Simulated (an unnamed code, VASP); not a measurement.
## Two plane-wave programs on Si2W

The input INCAR:

```
ALGO = Fast
EDIFF = 1E-6
ENCUT = 520
GGA = PS
ISIF = 2
ISMEAR = 0
LASPH = T
LCHARG = F
LREAL = F
LWAVE = F
NBANDS = 18
NELM = 80
PREC = Accurate
SIGMA = 0.15
```

KPOINTS

```
k-points
0
Gamma
  20 20 20
```

The input POSCAR:

```
Si2W
1.0
   -1.6012497820      1.6012497820      3.9078662611
    1.6012497820     -1.6012497820      3.9078662611
    1.6012497820      1.6012497820     -3.9078662611
Si W
2 1
Direct
    0.3344989448      0.3344989448      0.0000000000
    0.6655010552      0.6655010552      0.0000000000
    0.0000000000      0.0000000000      0.0000000000
```

Input for the unnamed code:

```yaml
crystal:
  lattice:
    - [-1.6012497811, 1.6012497811, 3.9078662644]
    - [1.6012497811, -1.6012497811, 3.9078662644]
    - [1.6012497811, 1.6012497811, -3.9078662644]
  atoms:
    - { symbol: Si, position: [0.334498945, 0.334498945, 0.0] }
    - { symbol: Si, position: [0.665501055, 0.665501055, 0.0] }
    - { symbol: W, position: [0.0, 0.0, 0.0] }
basis:
  ecutwfc: 420
kpoints:
  mp_grid: { grid: [20, 20, 20] }
hamiltonian:
  xc: pbesol
scf:
  occupations: { method: gaussian, width: 0.15 }
output:
  forces: true
  stress: true
  eigenvalues: true
  write_density: true
  write_potential: true
  elf: true
  volumetric_format: npy
```

Alike in both runs: task single point; functional PBEsol; k mesh 20 × 20 × 20; occupations gaussian, width 0.15 eV; no spin polarisation.

```csv
,VASP,unnamed code
version,VASP 6.6.1,unnamed code
potentials or method,"VASP PAW PBE potentials, release 64 (Si, W_sv)","scalar-relativistic, plane waves, PAW"
plane-wave cutoff (eV),520,420
valence electrons in the cell,22,22
```

VASP gave:

- gap on the k mesh at the Fermi level (eV): none
- pressure (GPa): 0.4

Task: Estimate the unnamed code's values.

Result: gap on the k mesh at the Fermi level (eV): none; pressure (GPa): 0.0.

VASP's potentials were made for PBE, not for PBEsol. A gap of «none» marks a metal or a gap that the smearing closes. The functional is the same, so the differences come from potentials, cutoffs and numerics.

Neither program's run includes spin-orbit coupling.

How long it took:

- unnamed code: 31 s of wall time on 1 thread of an Arm Neoverse V1, started by `dft run input.yaml --threads 1 --pin off --max-ram 2560MiB --backend cpu --events-out ev --progress --plain --runs-dir out`.

Each run was timed once on a shared host, so it is rough. A run may also have computed things that aren't shown. The unnamed code was a development build. These times show the scale of the cost.
